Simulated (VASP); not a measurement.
# Sn (Fd-3m) in VASP: notebook

Runs on Sn. Level: LDA. Tasks: single point, relaxation of cell and atoms.

Everything below comes from runs of VASP 6.6.1. Logs are shortened: lines on timing, memory, paths and dates and some standing lists are left out, and cuts for length are marked.

## (1) The cell of the first run

Symmetry: Fd-3m, No. 227, cubic system. The conventional cell has a = 6.286 Å, b = 6.286 Å, c = 6.286 Å, α = 90.00°, β = 90.00°, γ = 90.00°. Sn (site symmetry -43m) has 4 Sn at 2.72 Å within 3.6 Å.

This isn't the form of Sn at room conditions, which is tetragonal (white tin).

## (2) Single point, LDA

Contents of INCAR:

```
PREC = Accurate
ENCUT = 500
EDIFF = 1E-6
ISMEAR = 0
SIGMA = 0.05
LREAL = F
LASPH = T
NELM = 120
ALGO = Normal
ISIF = 2
LWAVE = F
LCHARG = F
NBANDS = 21
GGA_COMPAT = F
```

Contents of KPOINTS:

```
Automatic mesh
0
Gamma
  6 6 6
```

Contents of POSCAR:

```
Sn
1.0
    0.0000000000      3.1430942779      3.1430942779
    3.1430942779      0.0000000000      3.1430942779
    3.1430942779      3.1430942779      0.0000000000
Sn
2
Direct
    0.0000000000      0.0000000000      0.0000000000
    0.2500000000      0.2500000000      0.2500000000
```

Potentials or basis: VASP PAW LDA potentials, release 64 (Sn_d).

On the command line:

```
$ cat potpaw_LDA.64/Sn_d/POTCAR > POTCAR
$ mpirun -np 1 vasp_std > vasp.out
```

OUTCAR:

```text
PREC = Accurate
   ENCUT = 500
   EDIFF = 1E-6
   ISMEAR = 0
   LREAL = F
   LASPH = T
   NELM = 120
   ISIF = 2

 ion  position               nearest neighbor table
   1  0.000  0.000  0.000-   2 2.72   2 2.72   2 2.72   2 2.72
   2  0.250  0.250  0.250-   1 2.72   1 2.72   1 2.72   1 2.72

  LATTYP: Found a face centered cubic cell.
 ALAT       =     6.2861885558

  Lattice vectors:

 A1 = (   0.0000000000,   3.1430942779,   3.1430942779)
 A2 = (   3.1430942779,   0.0000000000,   3.1430942779)
 A3 = (   3.1430942779,   3.1430942779,   0.0000000000)

Analysis of symmetry for initial positions (statically):
=====================================================================
 Subroutine PRICEL returns:
 Original cell was already a primitive cell.

 Routine SETGRP: Setting up the symmetry group for a
 face centered cubic supercell.

 Subroutine GETGRP returns: Found 48 space group operations
 (whereof 24 operations were pure point group operations)
 out of a pool of 48 trial point group operations.

The static configuration has the point symmetry T_d .
 The point group associated with its full space group is O_h .

Analysis of symmetry for dynamics (positions and initial velocities):
=====================================================================
 Subroutine PRICEL returns:
 Original cell was already a primitive cell.

 Routine SETGRP: Setting up the symmetry group for a
 face centered cubic supercell.

 Subroutine GETGRP returns: Found 48 space group operations
 (whereof 24 operations were pure point group operations)
 out of a pool of 48 trial point group operations.

The dynamic configuration has the point symmetry T_d .
 The point group associated with its full space group is O_h .

 Subroutine INISYM returns: Found 48 space group operations
 (whereof 24 operations are pure point group operations),
 and found     1 'primitive' translations

----------------------------------------------------------------------------------------

                                     Primitive cell

  volume of cell :      62.1015

  direct lattice vectors                    reciprocal lattice vectors
     0.000000000  3.143094278  3.143094278    -0.159078906  0.159078906  0.159078906
     3.143094278  0.000000000  3.143094278     0.159078906 -0.159078906  0.159078906
     3.143094278  3.143094278  0.000000000     0.159078906  0.159078906 -0.159078906
[... 69 lines left out ...]
   ISPIN  =      1    spin polarized calculation?
   LNONCOLLINEAR =      F non collinear calculations
   LSORBIT =      F    spin-orbit coupling
   LASPH  =      T    aspherical Exc in radial PAW
   ENCUT  =  500.0 eV  36.75 Ry    6.06 a.u.   8.10  8.10  8.10*2*pi/ulx,y,z
   NELM   =    120;   NELMIN=  2; NELMDL= -5     # of ELM steps
   EDIFF  = 0.1E-05   stopping-criterion for ELM
   LREAL  =      F    real-space projection
   EDIFFG = 0.1E-04   stopping-criterion for IOM
   NSW    =      0    number of steps for IOM
   IBRION =     -1    ionic relax: 0-MD 1-quasi-New 2-CG
   NFREE  =      0    steps in history (QN), initial steepest desc. (CG)
   ISIF   =      2    stress and relaxation
   ISYM   =      2    0-nonsym 1-usesym 2-fastsym
   POTIM  = 0.5000    time-step for ionic-motion
   TEBEG  =    0.0;   TEEND  =   0.0 temperature during run
   PSTRESS=    0.0 pullay stress
   NELECT =      28.0000    total number of electrons
   NUPDOWN=      -1.0000    fix difference up-down
   EMIN   =  10.00;   EMAX   =-10.00  energy-range for DOS
   EFERMI =   0.00;   METHOD = LEGACY
   ISMEAR =     0;   SIGMA  =   0.05  broadening in eV -4-tet -1-fermi 0-gaus
   EFERMI_NEDOS =   21; number of points for ismear=-14 and -15
   IALGO  =     38    algorithm
   IMIX   =      4    mixing-type and parameters
     AMIX     =   0.40;   BMIX     =  1.00
     AMIX_MAG =   1.60;   BMIX_MAG =  1.00
  volume/ion in A,a.u.               =      31.05       209.54
  Fermi-wavevector in a.u.,A,eV,Ry     =   1.255336  2.372242 21.441004  1.575869
  Thomas-Fermi vector in A             =   2.389098
   LORBIT       =      0    0 simple, 1 ext, 2 COOP (PROOUT), +10 PAW based schemes
   GGA     = CA    functional components
   LHFCALC =     F    Hartree Fock is set to
   AEXX    =    0.0000 exact exchange contribution
   IVDW    =     0    specifies the selected vdW correction
   LEPSILON=     F    determine dielectric tensor
   LRPA    =     F    only Hartree local field effects (RPA)
 non-spin polarized calculation
 Gauss-broadening in eV      SIGMA  =   0.05
  energy-cutoff  :      500.00
  volume of cell :       62.10
 maximum number of plane-waves:      1591
   NGX = 17   NGY = 17   NGZ = 17

 number of electron      28.0000024 magnetization

 Free energy of the ion-electron system (eV)
  ---------------------------------------------------
  ext. energy  EPLUGINS =         0.00000000
  ---------------------------------------------------
  free energy    TOTEN  =        -8.82004782 eV

  energy without entropy =       -8.81928093  energy(sigma->0) =       -8.81966438

 E-fermi :   6.5222     XC(G=0):  -9.6107

 val. band max:        6.3342995253   @ k =   0.0000   0.0000   0.0000
 cond. band min:       6.5353317071   @ k =   0.0000   0.0000   0.0000
 fundamental gap:      0.2010321817
 Fermi energy:         6.5221714083

 k-point     1 :       0.0000    0.0000    0.0000
  band No.  band energies     occupation
      1     -15.3885      2.00000
      2     -15.3885      2.00000
      3     -15.3885      2.00000
      4     -15.3129      2.00000
      5     -15.3129      2.00000
      6     -14.9117      2.00000
[... 373 lines left out ...]
     20      16.0445      0.00000
     21      17.1300      0.00000

------------------------ aborting loop because EDIFF is reached ----------------------------------------

  FORCE on cell =-STRESS in cart. coord.  units (eV):
  Direction    XX          YY          ZZ          XY          YZ          ZX
  --------------------------------------------------------------------------------------
  -------------------------------------------------------------------------------------
  Total        1.9768467      1.9768467      1.9768467      0.0000000      0.0000000      0.0000000
  in kB       51.0013135     51.0013135     51.0013135      0.0000000      0.0000000      0.0000000
  external PRESSURE =      51.0013135 kB  Pullay stress =       0.0000000 kB

 VOLUME and BASIS-vectors are now :
 -----------------------------------------------------------------------------
  energy-cutoff  :      500.00
  volume of cell :       62.10
      direct lattice vectors                 reciprocal lattice vectors
     0.000000000  3.143094278  3.143094278    -0.159078906  0.159078906  0.159078906
     3.143094278  0.000000000  3.143094278     0.159078906 -0.159078906  0.159078906
     3.143094278  3.143094278  0.000000000     0.159078906  0.159078906 -0.159078906

 POSITION                                       TOTAL-FORCE (eV/Angst)
 -----------------------------------------------------------------------------------
      0.00000      0.00000      0.00000         0.000000     -0.000000     -0.000000
      1.57155      1.57155      1.57155        -0.000000      0.000000      0.000000
 -----------------------------------------------------------------------------------
    total drift:                               -0.000000      0.000000      0.000000

  FREE ENERGIE OF THE ION-ELECTRON SYSTEM (eV)
  ---------------------------------------------------
  free  energy   TOTEN  =        -8.8200478189 eV

  energy  without entropy=       -8.8192809328  energy(sigma->0) =       -8.81966438
```

Wall time 8.9 s (1 thread of Intel Xeon 8481C, shared host); peak memory 0.15 GiB.

What came out:

```yaml
Free_energy: -8.8200 eV
Pressure: 5.1 GPa
Band_gap_on_the_k_mesh: zero (filled and empty bands touch)
```

Caveat: the cell stands under pressure; spin-orbit coupling is left out, which moves the levels of the heavy elements.

## (3) Single point, LDA

This run uses another cell than the first one, of 26.53 Å³/atom.

Contents of INCAR:

```
SYSTEM = Sn
  PREC = Accurate
  ENCUT = 500
  EDIFF = 1E-6
  ISMEAR = 0
  SIGMA = 0.05
  LREAL = .FALSE.
  LASPH = .TRUE.
  NELM = 120
  ALGO = Normal
  ISIF = 2
  LWAVE = .FALSE.
  LCHARG = .FALSE.
  GGA = CA
  NBANDS = 21
  GGA_COMPAT = .FALSE.
```

Contents of KPOINTS:

```
regular mesh
0
G
  6 6 6
  0 0 0
```

Contents of POSCAR:

```
Sn
1.0
    0.0000000000      2.9825335470      2.9825335470
    2.9825335470      0.0000000000      2.9825335470
    2.9825335470      2.9825335470      0.0000000000
Sn
2
Direct
    0.0000000000      0.0000000000      0.0000000000
    0.2500000000      0.2500000000      0.2500000000
```

Potentials or basis: VASP PAW LDA potentials, release 64 (Sn_d).

On the command line:

```
$ cat potpaw_LDA.64/Sn_d/POTCAR > POTCAR
$ mpirun -np 1 vasp_std > vasp.out
```

OUTCAR:

```text
SYSTEM = Sn
   PREC = Accurate
   ENCUT = 500
   EDIFF = 1E-6
   ISMEAR = 0
   LREAL = .FALSE.
   LASPH = .TRUE.
   NELM = 120
   ISIF = 2
   GGA = CA

 ion  position               nearest neighbor table
   1  0.000  0.000  0.000-   2 2.58   2 2.58   2 2.58   2 2.58
   2  0.250  0.250  0.250-   1 2.58   1 2.58   1 2.58   1 2.58

  LATTYP: Found a face centered cubic cell.
 ALAT       =     5.9650670940

  Lattice vectors:

 A1 = (   0.0000000000,   2.9825335470,   2.9825335470)
[... 560 lines left out ...]

------------------------ aborting loop because EDIFF is reached ----------------------------------------

  FORCE on cell =-STRESS in cart. coord.  units (eV):
  Direction    XX          YY          ZZ          XY          YZ          ZX
  --------------------------------------------------------------------------------------
  -------------------------------------------------------------------------------------
  Total        6.6956568      6.6956568      6.6956568     -0.0000000      0.0000000     -0.0000000
  in kB      202.1704877    202.1704877    202.1704877     -0.0000000      0.0000000     -0.0000000
  external PRESSURE =     202.1704877 kB  Pullay stress =       0.0000000 kB

 VOLUME and BASIS-vectors are now :
 -----------------------------------------------------------------------------
  energy-cutoff  :      500.00
  volume of cell :       53.06
      direct lattice vectors                 reciprocal lattice vectors
     0.000000000  2.982533547  2.982533547    -0.167642708  0.167642708  0.167642708
     2.982533547  0.000000000  2.982533547     0.167642708 -0.167642708  0.167642708
     2.982533547  2.982533547  0.000000000     0.167642708  0.167642708 -0.167642708

 POSITION                                       TOTAL-FORCE (eV/Angst)
 -----------------------------------------------------------------------------------
      0.00000      0.00000      0.00000        -0.000000     -0.000000     -0.000000
      1.49127      1.49127      1.49127         0.000000      0.000000      0.000000
 -----------------------------------------------------------------------------------
    total drift:                               -0.000000      0.000000      0.000000

  FREE ENERGIE OF THE ION-ELECTRON SYSTEM (eV)
  ---------------------------------------------------
  free  energy   TOTEN  =        -8.1667873133 eV

  energy  without entropy=       -8.1667464635  energy(sigma->0) =       -8.16676689
```

It used 15 s of CPU time on 1 thread of Intel Xeon 8481C (shared host).

The run converged, but its numbers aren't listed here, since they failed a check.

Caveat: the mesh shows a gap though the element is a metal; the cell stands under pressure; spin-orbit coupling is left out, which moves the levels of the heavy elements.

## (4) Relaxation of cell and atoms, LDA, target pressure 20 GPa, at which the enthalpy is minimised

This run uses another cell than the first one, of 33.86 Å³/atom.

Contents of INCAR:

```
PREC = Accurate
ENCUT = 500
EDIFF = 1E-7
ISMEAR = 0
SIGMA = 0.05
LREAL = F
LASPH = T
NELM = 120
ALGO = Normal
ISIF = 3
LWAVE = F
LCHARG = F
IBRION = 2
NSW = 60
EDIFFG = -0.01
PSTRESS = 200.0
GGA_COMPAT = F
NELMIN = 4
```

Contents of KPOINTS:

```
Automatic mesh
0
Gamma
  6 6 6
```

Contents of POSCAR:

```
Sn
1.0
    0.0000000000      3.2350000000      3.2350000000
    3.2350000000      0.0000000000      3.2350000000
    3.2350000000      3.2350000000      0.0000000000
Sn
2
Direct
    0.0000000000      0.0000000000      0.0000000000
    0.2500000000      0.2500000000      0.2500000000
```

Potentials or basis: VASP PAW LDA potentials, release 64 (Sn_d).

On the command line:

```
$ cat potpaw_LDA.64/Sn_d/POTCAR > POTCAR
$ mpirun -np 1 vasp_std > vasp.out
```

OUTCAR:

```text
PREC = Accurate
   ENCUT = 500
   EDIFF = 1E-7
   ISMEAR = 0
   LREAL = F
   LASPH = T
   NELM = 120
   ISIF = 3
   IBRION = 2
   NSW = 60
   EDIFFG = -0.01
   PSTRESS = 200.0
   NELMIN = 4

 ion  position               nearest neighbor table
   1  0.000  0.000  0.000-   2 2.80   2 2.80   2 2.80   2 2.80
   2  0.250  0.250  0.250-   1 2.80   1 2.80   1 2.80   1 2.80

  LATTYP: Found a face centered cubic cell.
 ALAT       =     6.4700000000

  Lattice vectors:

 A1 = (   0.0000000000,   3.2350000000,   3.2350000000)
 A2 = (   3.2350000000,   0.0000000000,   3.2350000000)
 A3 = (   3.2350000000,   3.2350000000,   0.0000000000)

Analysis of symmetry for initial positions (statically):
[... 152 lines left out ...]
  energy-cutoff  :      500.00
  volume of cell :       67.71
 maximum number of plane-waves:      1759
 NGX is ok and might be reduce to    36

--------------------------------------- Ionic step        1  -------------------------------------------

 number of electron      28.0000007 magnetization

 Free energy of the ion-electron system (eV)
  ---------------------------------------------------
  ext. energy  EPLUGINS =         0.00000000
  ---------------------------------------------------
  free energy    TOTEN  =        -8.90643901 eV

  energy without entropy =       -8.90591660  energy(sigma->0) =       -8.90617780

 E-fermi :   5.3851     XC(G=0):  -9.2300

 val. band max:        5.1066996287   @ k =   0.1667   0.0000   0.0000
 cond. band min:       5.3850806433   @ k =   0.5000   0.0000   0.0000
 fundamental gap:      0.2783810146
 Fermi energy:         5.3850805292
[... 828 lines left out ...]
--------------------------------------- Ionic step        5  -------------------------------------------

 number of electron      27.9999996 magnetization

 Free energy of the ion-electron system (eV)
  ---------------------------------------------------
  ext. energy  EPLUGINS =         0.00000000
  ---------------------------------------------------
  free energy    TOTEN  =        -8.17899435 eV

  energy without entropy =       -8.17895646  energy(sigma->0) =       -8.17897540

 E-fermi :   8.6673     XC(G=0): -10.3324

 val. band max:        8.5797808462   @ k =   0.0000   0.0000   0.0000
 cond. band min:       8.7633380342   @ k =   0.3333   0.3333   0.0000
 fundamental gap:      0.1835571880
 Fermi energy:         8.6673491809
[... 367 lines left out ...]
  energy  without entropy=       -8.1789564567  energy(sigma->0) =       -8.17897540

  enthalpy is  TOTEN    =        -1.5476574892 eV   P V=        6.6313368605

 reached required accuracy - stopping structural energy minimisation
```

OSZICAR:

```text
N       E                     dE             d eps       ncg     rms          rms(c)
DAV:   1     0.209182344516E+03    0.20918E+03   -0.14734E+04   576   0.220E+03
DAV:   2     0.118550616965E+02   -0.19733E+03   -0.19548E+03   576   0.442E+02
DAV:   3    -0.835278937233E+01   -0.20208E+02   -0.20110E+02   666   0.150E+02
[... 52 lines left out ...]
DAV:   4    -0.817902211069E+01    0.52707E-03   -0.14415E-03   664   0.509E-01    0.181E-02
DAV:   5    -0.817900241832E+01    0.19692E-04   -0.58357E-05   796   0.102E-01    0.885E-03
DAV:   6    -0.817899492721E+01    0.74911E-05   -0.67404E-06   680   0.293E-02    0.350E-03
DAV:   7    -0.817899434635E+01    0.58086E-06   -0.10803E-06   736   0.131E-02    0.805E-04
DAV:   8    -0.817899434963E+01   -0.32796E-08   -0.27311E-08   290   0.205E-03
   5 F= -.15476575E+01 E0= -.15476385E+01  d E =-.109347E+01
```

CONTCAR:

```text
Sn
   1.00000000000000
     0.0000000000000000    2.9836684385338748    2.9836684385338748
     2.9836684385338748    0.0000000000000000    2.9836684385338748
     2.9836684385338748    2.9836684385338748    0.0000000000000000
  Sn
     2
Direct
     0.0000000000000000    0.0000000000000000    0.0000000000000000
     0.2500000000000000    0.2500000000000000    0.2500000000000000

  0.00000000E+00  0.00000000E+00  0.00000000E+00
  0.00000000E+00  0.00000000E+00  0.00000000E+00
```

Wall time 80 s (1 thread of Intel Xeon 8481C, shared host); peak memory 0.19 GiB.

Results:

| Property | Result |
| --- | --- |
| Free energy | -8.1790 eV |
| Relaxed volume | 26.56 Å³/atom |
| Relaxed cell | a = 4.220 Å, b = 4.220 Å, c = 4.220 Å, α = 60.00°, β = 60.00°, γ = 60.00° |
| Space group after relaxing (to 0.1 Å) | Fd-3m (No. 227) |
| Energy change on relaxing (the run minimises the enthalpy) | +363.7 meV/atom |
| Ionic steps | 5 |
| Pressure after relaxing | 20.0 GPa |

The path:
```
step  energy change (eV)  largest force (eV/Å)  pressure (GPa)  volume (Å³)
   1              0.0000                0.0000            0.14        67.71
   2              8.5387                0.0000          154.90        34.34
   3              0.5324                0.0000           16.07        54.86
   4              0.6453                0.0000           18.39        53.81
   5              0.7274                0.0000           20.03        53.12
```

Final structure:
```
CELL_PARAMETERS angstrom
0.00000 2.98367 2.98367
2.98367 0.00000 2.98367
2.98367 2.98367 0.00000
ATOMIC_POSITIONS crystal
Sn 0.00000 0.00000 0.00000
Sn 0.25000 0.25000 0.25000
```

Levels at points of the mesh, in eV from the Fermi level:
```
           k point  band 12  band 13  band 14  band 15  band 16  band 17
(0.00, 0.00, 0.00)    -0.09    -0.09    -0.09     0.88     1.93     1.93
(0.50, 0.00, 0.00)    -7.78    -1.76    -1.76     0.31     3.07     3.07
(0.50, 0.50, 0.00)    -8.79    -3.62    -3.62     0.19     0.19     9.13
```

Caveat: the cell is relaxed towards a set pressure, so the run minimises the enthalpy, not the energy; the volume moved by over 15 % at a fixed basis, so the end points are rough; spin-orbit coupling is left out, which moves the levels of the heavy elements.

The gap in the log of VASP goes by the Fermi energy; the results here count the filled bands.